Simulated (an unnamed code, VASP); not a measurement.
Ca2YI2 in VASP and in the unnamed code

```
Ca Y I
1.0
     4.96749    0.00000    0.00000
    -2.48375    4.30197    0.00000
     0.00000    0.00000   10.37178
Ca Y I
2 1 2
Direct
  0.00000 0.00000 0.72732
  0.00000 0.00000 0.27268
  0.66667 0.33333 0.00000
  0.66667 0.33333 0.50000
  0.33333 0.66667 0.00000
```

Change from the starting cell: species swapped into the Sr2ZnAs2 type (P-6m2, No. 187).

Alike in both runs: functional PBE; k mesh 12 × 12 × 4; occupations gaussian, width 0.1 eV; no spin polarisation.

The unnamed code relaxed the structure, and its values are those at the end. VASP's run is a single point on that final structure, the one shown.

|  | VASP | unnamed code |
| --- | --- | --- |
| version | VASP 6.6.1 | unnamed code |
| potentials or method | VASP PAW PBE potentials, release 64 (Ca_sv, Y_sv, I) | scalar-relativistic, plane waves, PAW |
| plane-wave cutoff (eV) | 520 | 420 |
| valence electrons in the cell | 45 | 65 |

|  | VASP | unnamed code | unnamed code less VASP |
| --- | --- | --- | --- |
| gap on the k mesh at the Fermi level (eV) | none | none | - |
| pressure (GPa) | 0.0 | 0.0 | +0.01 |

A gap of «none» marks a metal or a gap that the smearing closes. VASP's potentials hold 45 valence electrons a cell and the unnamed code's 65, so a difference there can come from the potentials and not from the codes.

Neither program's run includes spin-orbit coupling.

How long it took:

|  | VASP | unnamed code |
| --- | --- | --- |
| wall time | not given | 29 s |
| run on | 1 core | 1 thread |
| processor | Intel Xeon Platinum 8259CL (Skylake/Cascade Lake) | AMD EPYC 9R45 (Zen 5) |
| launch command | `mpirun -np 1 vasp_std > vasp.out` | `dft run input.yaml --threads 1 --pin off --max-ram 2560MiB --backend cpu --events-out ev --progress --plain --runs-dir out` |

Each time is that of a single run on a host shared with other jobs, which can slow it. The unnamed code's time covers its whole relaxation, of 2 steps. The unnamed code was a development build.
